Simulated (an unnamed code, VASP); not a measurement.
# GaN: VASP beside the unnamed code

POSCAR

```
GaN
1.0
    0.1171426800      2.3135679298      2.3135679298
    2.3135679298      0.1171426800      2.3135679298
    2.3135679298      2.3135679298      0.1171426800
Ga N
1 1
Direct
    0.0000000000      0.0000000000      0.0000000000
    0.7500000000      0.7500000000      0.7500000000
```

INCAR.step1

```
  PREC = Accurate
  ENCUT = 520
  ISMEAR = 0
  SIGMA = 0.05
  LREAL = False
  LASPH = True
  NELM = 60
  NBANDS = 16
  GGA = PE
  ALGO = Normal
  EDIFF = 1E-4
  LWAVE = True
  LCHARG = False
```

INCAR.step2

```
  PREC = Accurate
  ENCUT = 520
  EDIFF = 1E-6
  ISMEAR = 0
  SIGMA = 0.05
  LREAL = False
  LASPH = True
  NELM = 60
  ALGO = Normal
  ISIF = 2
  LWAVE = False
  LCHARG = True
  METAGGA = R2SCAN
  LMIXTAU = True
  LELF = True
  LVHAR = True
  NBANDS = 16
  ISTART = 1
```

KPOINTS

```
regular mesh
0
Gamma
  12 12 12
```

Input for the unnamed code:

```yaml
crystal:
  lattice:
    - [0.11714268, 2.3135679298, 2.3135679298]
    - [2.3135679298, 0.11714268, 2.3135679298]
    - [2.3135679298, 2.3135679298, 0.11714268]
  atoms:
    - { symbol: Ga, position: [0.0, 0.0, 0.0] }
    - { symbol: "N", position: [0.75, 0.75, 0.75] }
basis:
  ecutwfc: 500
kpoints:
  mp_grid: { grid: [12, 12, 12] }
hamiltonian:
  xc: r2scan
scf:
  occupations: { method: gaussian, width: 0.05 }
output:
  forces: true
  stress: true
  eigenvalues: true
```

Alike in both runs: task single point; functional r2SCAN; k mesh 12 × 12 × 12; occupations gaussian, width 0.05 eV; no spin polarisation.

|  | VASP | unnamed code |
| --- | --- | --- |
| version | VASP 6.6.1 | unnamed code |
| potentials or method | VASP PAW PBE potentials, release 64 (Ga_d, N), cutoff 520 eV | scalar-relativistic, plane waves, PAW |
| valence electrons in the cell | 18 | 18 |

```tsv
	VASP	unnamed code	unnamed code less VASP
gap on the k mesh at the Fermi level (eV)	1.83	1.84	+0.011
least direct gap on the mesh (eV)	1.83	1.84	+0.011
pressure (GPa)	1.4	0.4	-0.95
traceless stress, the component that is largest in VASP (GPa)	-9.53	-9.40	+0.130
rms of the force components (eV/Å)	0.297	0.273	-0.0236
```

VASP's potentials were made for PBE, not for r2SCAN. Atom by atom the forces differ by 0.024 eV/Å (rms over components).

How long it took:

|  | VASP | unnamed code |
| --- | --- | --- |
| wall time | not given | 23 s |
| run on | 1 core | 1 thread |
| processor | Intel Xeon Platinum 8559C (Emerald Rapids) | Intel Xeon at 2.5 GHz (Skylake/Cascade Lake) |
| launch command | `mpirun -np 1 vasp_std > vasp.out` | `dft run input.yaml --threads 1 --pin off --max-ram 2560MiB --backend cpu --events-out ev --progress --plain --runs-dir out` |

Each time is that of a single run on a shared host, so it is rough. A run may also have computed things that aren't shown. The unnamed code was a development build. These times show the scale of the cost.
